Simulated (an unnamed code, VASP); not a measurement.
## PbF2: VASP beside the unnamed code

File INCAR:

```
SYSTEM = PbF2
PREC = Accurate
ENCUT = 520
EDIFF = 1E-6
ISMEAR = 0
SIGMA = 0.02
LREAL = .FALSE.
LASPH = .TRUE.
NELM = 80
ALGO = Normal
ISIF = 2
LWAVE = .FALSE.
LCHARG = .FALSE.
NBANDS = 21
```

File KPOINTS:

```
regular mesh
0
G
  8 8 8
  0 0 0
```

File POSCAR:

```
PbF2
1.0
    0.0000000000      2.9811575327      2.9811575327
    2.9811575327      0.0000000000      2.9811575327
    2.9811575327      2.9811575327      0.0000000000
Pb F
1 2
Direct
    0.0000000000      0.0000000000      0.0000000000
    0.2500000000      0.2500000000      0.2500000000
    0.7500000000      0.7500000000      0.7500000000
```

Input for the unnamed code:

```yaml
crystal:
  lattice:
    - [0.0, 2.9811575327, 2.9811575327]
    - [2.9811575327, 0.0, 2.9811575327]
    - [2.9811575327, 2.9811575327, 0.0]
  atoms:
    - { symbol: Pb, position: [0.0, 0.0, 0.0] }
    - { symbol: F, position: [0.25, 0.25, 0.25] }
    - { symbol: F, position: [0.75, 0.75, 0.75] }
basis:
  ecutwfc: 420
kpoints:
  mp_grid: { grid: [8, 8, 8] }
  band_path:
    path:
      - [[0.0, 0.0, 0.0], [0.5, 0.0, 0.5], [0.625, 0.25, 0.625]]
      - [[0.375, 0.375, 0.75], [0.0, 0.0, 0.0], [0.5, 0.5, 0.5], [0.5, 0.25, 0.75], [0.5, 0.0, 0.5]]
    npoints: 14
hamiltonian:
  xc: lda
scf:
  occupations: { method: gaussian, width: 0.02 }
  n_extra_bands: 7
output:
  forces: true
  stress: true
  eigenvalues: true
  populations: true
  dos: { projected: true, de: 0.02, nscf_kmesh: { grid: [12, 12, 12] } }
  bader: true
  write_density: true
  write_potential: true
  elf: true
  volumetric_format: npy
```

Alike in both runs: task single point; functional LDA; k mesh 8 × 8 × 8; occupations gaussian, width 0.02 eV; no spin polarisation.

|  | VASP | unnamed code |
| --- | --- | --- |
| version | VASP 6.6.1 | unnamed code |
| potentials or method | VASP PAW LDA potentials, release 64 (Pb_d, F) | scalar-relativistic, plane waves, PAW |
| plane-wave cutoff (eV) | 520 | 420 |
| valence electrons in the cell | 28 | 28 |

```csv
,VASP,unnamed code,unnamed code less VASP
gap on the k mesh at the Fermi level (eV),4.22,4.26,+0.041
least direct gap on the mesh (eV),4.38,4.42,+0.040
pressure (GPa),-5.6,-5.6,+0.01
```

LDA's correlation is that of Perdew and Zunger in VASP and of Perdew and Wang (1992) in the unnamed code.

Neither program's run includes spin-orbit coupling.

Run times:

|  | VASP | unnamed code |
| --- | --- | --- |
| wall time | not given | 16 s |
| run on | 1 core | 1 thread |
| processor | virtual AMD Turin | Arm Neoverse V2 |
| launch command | `mpirun -np 1 vasp_std > vasp.out` | `dft run input.yaml --threads 1 --pin off --max-ram 2560MiB --backend cpu --events-out ev --progress --plain --runs-dir out` |

Each time is that of a single run on a host shared with other jobs, which can slow it. A run may also have computed things that aren't shown. The unnamed code was a development build. These times show the scale of the cost.
